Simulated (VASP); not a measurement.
A run of VASP 6.6.1:

POSCAR

```
CdTe
1.0
    0.0491993267      3.2799551146      3.2799551146
    3.2799551146      0.0491993267      3.2799551146
    3.3291544413      3.3291544413      0.0000000000
Cd Te
1 1
Direct
    0.0029584760      0.0029584760     -0.0029584760
    0.2470415240      0.2470415240      0.2529584760
```

Contents of INCAR.step1:

```
SYSTEM = CdTe
ALGO = Normal
EDIFF = 1E-5
ENCUT = 520
GGA = PE
ISIF = 2
ISMEAR = 0
LASPH = .True.
LCHARG = .False.
LREAL = .False.
LWAVE = .True.
NBANDS = 16
NELM = 60
PREC = Accurate
SIGMA = 0.01
```

Contents of INCAR.step2:

```
SYSTEM = CdTe
ALGO = Normal
EDIFF = 1E-6
ENCUT = 520
GGA = PE
HFSCREEN = 0.2079
ISIF = 2
ISMEAR = 0
ISTART = 1
LASPH = .True.
LCHARG = .False.
LHFCALC = .True.
LREAL = .False.
LWAVE = .False.
NBANDS = 16
NELM = 60
PREC = Accurate
PRECFOCK = Normal
SIGMA = 0.01
```

Contents of KPOINTS:

```
k-points
0
Gamma
  4 4 4
  0 0 0
```

Potentials or basis: VASP PAW PBE potentials, release 64 (Cd, Te).

Launch:

```console
$ cat potpaw_PBE.64/Cd/POTCAR potpaw_PBE.64/Te/POTCAR > POTCAR
$ cp INCAR.step1 INCAR
$ mpirun -np 1 vasp_std > vasp.out
$ cp INCAR.step2 INCAR
$ mpirun -np 1 vasp_std > vasp.out
```

Hardware: 1 thread of Intel(R) Xeon(R) Platinum 8259CL CPU @ 2.50GHz (Skylake/Cascade Lake) (shared host).

**Question.** How long does it take, and how much memory?

**Answer.** It took 22 min on 1 thread of Intel(R) Xeon(R) Platinum 8259CL CPU @ 2.50GHz (Skylake/Cascade Lake), with other jobs on the host, peak memory 0.33 GiB. Counts: k points 18.
